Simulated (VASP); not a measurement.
Here is a VASP 6.6.1 calculation.

File INCAR:

```
SYSTEM = B3C4
ALGO     = Normal         ! electronic algorithm
EDIFF    = 1E-6           ! SCF threshold, eV
ENCUT    = 600            ! plane-wave cutoff, eV
GGA      = PE             ! functional
GGA_COMPAT= .False.      
ISIF     = 2              ! what is computed and relaxed
ISMEAR   = 0              ! smearing method
LASPH    = .True.         ! aspherical terms in the spheres
LCHARG   = .False.        ! write CHGCAR
LREAL    = .False.        ! projectors in reciprocal space
LWAVE    = .False.        ! write WAVECAR
NBANDS   = 22             ! bands
NELM     = 120            ! most SCF steps
PREC     = Accurate       ! precision mode
SIGMA    = 0.2            ! smearing width, eV
```

KPOINTS

```
k-points
0
Gamma
  4 4 4
  0 0 0
```

POSCAR

```
B3C4
1.0
    3.8811911925      0.0000000000      0.0000000000
    0.0000000000      3.8811911925      0.0000000000
    0.0000000000      0.0000000000      3.8811911925
B C
3 4
Direct
    0.5000000000      0.5000000000      0.0000000000
    0.5000000000      0.0000000000      0.5000000000
    0.0000000000      0.5000000000      0.5000000000
    0.3088303538      0.6911696462      0.6911696462
    0.6911696462      0.6911696462      0.3088303538
    0.3088303538      0.3088303538      0.3088303538
    0.6911696462      0.3088303538      0.6911696462
```

Potentials or basis: VASP PAW PBE potentials, release 64 (B, C).

Launch:

```bash
$ cat potpaw_PBE.64/B/POTCAR potpaw_PBE.64/C/POTCAR > POTCAR
$ mpirun -np 1 vasp_std > vasp.out
```

Task: What does it give for the pressure?

Result: -0.3 GPa.

Task: Predict the band gap on the k mesh.

Result: Zero (an odd number of electrons rules out a gap without spin polarisation).

Task: Predict the largest force.

Result: 0.029 eV/Å.

Forces in eV/Å, atoms in the order of the input:
```
B    0.000  0.000  0.000
B    0.000  0.000  0.000
B    0.000  0.000  0.000
C   -0.017  0.017  0.017
C    0.017  0.017 -0.017
C   -0.017 -0.017 -0.017
C    0.017 -0.017  0.017
```

Caveat: the k points lie up to 0.40 Å⁻¹ apart, too coarse for converged energies and pressures of a metal; an odd number of electrons without spin polarisation forces a metal; a magnetic or distorted state may lie lower.

Cost: the PBE single point behind this (7 atoms in its input) took 15 s on one MPI rank of Intel Xeon (Emerald Rapids). The host was shared with other jobs.
